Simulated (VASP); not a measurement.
A run of VASP 6.6.1 is set up as follows.

File INCAR:

```
SYSTEM = Si16N
PREC = Accurate
ENCUT = 520
EDIFF = 1E-7
ISMEAR = 0
SIGMA = 0.05
LREAL = Auto
LASPH = .TRUE.
NELM = 150
ALGO = Normal
ISIF = 2
LWAVE = .FALSE.
LCHARG = .TRUE.
ISPIN = 2
MAGMOM = 0 0 0 0 0 0 0 0 0 0 0 0 0 0 0 0 0
LORBIT = 11
GGA = PS
LELF = .TRUE.
LVHAR = .TRUE.
NBANDS = 52
```

KPOINTS

```
regular mesh
0
G
  2 2 2
  0 0 0
```

File POSCAR:

```
Si16N
1.0
    0.0000000000      5.4300000000      5.4300000000
    5.4300000000      0.0000000000      5.4300000000
    5.4300000000      5.4300000000      0.0000000000
Si N
16 1
Direct
    0.0135285451     -0.0151141805     -0.0156666667
    0.1602999079      0.1302378453      0.0532787293
   -0.0270034070      0.0442995396      0.5010755985
    0.1343004604      0.1341772560      0.6154461326
   -0.0206053407      0.4964318600      0.0453458564
    0.1364522099      0.6159282689      0.1368531308
    0.0104020258      0.5071414365      0.5114453039
    0.1174067219      0.6435091160      0.6421809392
    0.5112180479      0.0075252302      0.0201513812
    0.6422804788      0.1342705341      0.1358613260
    0.5076614180     -0.0037975138      0.5090781768
    0.6079725599      0.1259084715      0.6520456722
    0.5094614180      0.5073803867     -0.0009586556
    0.6084529466      0.6404072744      0.1393700737
    0.4937184162      0.5005926335      0.5139313076
    0.6355876611      0.6225635359      0.6246480663
    0.9530655617      0.2408121547      0.2498128913
```

Potentials or basis: VASP PAW PBE potentials, release 64 (Si, N).

Launch:

```console
$ cat potpaw_PBE.64/Si/POTCAR potpaw_PBE.64/N/POTCAR > POTCAR
$ mpirun -np 1 vasp_std > vasp.out
```

Q: Estimate the net moment.

A: 0.00 μB per cell.

Q: Estimate the largest force.

A: 0.382 eV/Å.

Q: Estimate the pressure.

A: 1.9 GPa.

Stress tensor (GPa, compression positive):
```
3.69 0.34 0.23
0.34 1.18 1.26
0.23 1.26 0.84
```

Caveat: the k points lie up to 0.50 Å⁻¹ apart; no moment was typed at the start, so none could form; the PAW data sets were made with another functional, which shifts forces and pressure a little.

The PBEsol single point behind this (17 atoms in its input) took 5.5 min of wall time on one MPI rank of Intel Xeon 6975P-C (Granite Rapids). The host was shared with other jobs, which can slow a run.
